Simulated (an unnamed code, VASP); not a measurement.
## WS2 in VASP and in the unnamed code

```
W S
1.0
     1.59108    0.91861    6.54549
    -1.59108    0.91861    6.54549
     0.00000   -1.83723    6.54549
W S
1 2
Direct
  0.99932 0.99932 0.99932
  0.74538 0.74538 0.74538
  0.58659 0.58659 0.58659
```

Alike in both runs: functional r2SCAN; k mesh 12 × 12 × 12; occupations fermi-dirac, width 0.1 eV; no spin polarisation.

The unnamed code relaxed the structure, and its values are those at the end. VASP's run is a single point on that final structure, the one shown.

|  | VASP | unnamed code |
| --- | --- | --- |
| version | VASP 6.6.1 | unnamed code |
| potentials or method | VASP PAW PBE potentials, release 64 (W_sv, S) | PAW with the unnamed code's default frozen-core files, scalar-relativistic |
| plane-wave cutoff (eV) | 520 | 500 |
| valence electrons in the cell | 26 | 26 |

The unnamed code gave:

| Item | Value |
| --- | --- |
| pressure (GPa) | 0.0 |
| rms of the force components (eV/Å) | 0.001 |

Problem. What did VASP give for the same quantities?

Solution. Pressure (GPa): 0.2; rms of the force components (eV/Å): 0.011.

VASP's potentials were made for PBE, not for r2SCAN.

Neither program's run includes spin-orbit coupling.

Run times:

- unnamed code: 90 s of wall time on 1 thread of an AMD EPYC 9R45 (Zen 5), started by `dft run input.yaml --threads 1 --pin off --max-ram 3072MiB --backend cpu --events-out ev --progress --plain --runs-dir out`.

Each time is that of a single run on a host shared with other jobs, which can slow it. The unnamed code's time covers its whole relaxation, of 7 steps. The unnamed code was a development build.
